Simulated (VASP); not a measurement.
Set up this calculation in VASP 6.6.1, as the native input.

- Task: single point
- Functional: LDA
- Potentials or basis: VASP PAW LDA potentials, release 64 (Mo_sv)
- Cutoff: 520 eV
- k mesh: 13 × 13 × 1
- Occupations: fermi-dirac, width 0.05 eV
- Spin: no spin polarisation
- Dipole correction: yes
- Further INCAR settings: ALGO = Normal; EDIFF = 1e-06; NBANDS = 43

The structure of Mo lies in POSCAR:

```
Mo
1.0
    2.6943125793      0.0000000000      0.0000000000
   -0.8981041931      2.5402222606      0.0000000000
    0.0000000000      0.0000000000     24.7996000000
Mo
5
Direct
    0.0000000000      0.0000000000      0.3262445383
    0.5000000000      0.5000000000      0.4108297544
    0.0000000000      0.0000000000      0.4999999980
    0.5000000000      0.5000000000      0.5891702487
    0.0000000000      0.0000000000      0.6737554606
```

These files were run (other wordings do the same):

INCAR

```
SYSTEM = Mo
PREC = Accurate
ENCUT = 520
EDIFF = 1E-6
ISMEAR = -1
SIGMA = 0.05
LREAL = .False.
LASPH = .True.
NELM = 80
ALGO = Normal
ISIF = 2
LWAVE = .False.
LCHARG = .False.
LDIPOL = .True.
IDIPOL = 3
DIPOL = 0.5 0.5 0.500
GGA = CA
NBANDS = 43
```

KPOINTS

```
Automatic mesh
0
Gamma
  13 13 1
  0 0 0
```

Potentials or basis: VASP PAW LDA potentials, release 64 (Mo_sv).

The run is started by

```console
$ cat potpaw_LDA.64/Mo_sv/POTCAR > POTCAR
$ mpirun -np 1 vasp_std > vasp.out
```

Results of the run:

```yaml
Largest_force: 0.067 eV/Å
Band_gap_on_the_k_mesh: zero (bands 35 and 36 overlap by 2.35 eV)
```

Run time: 10 min on 1 thread of Intel Xeon 8259CL, on a shared host, peak memory 0.37 GiB.
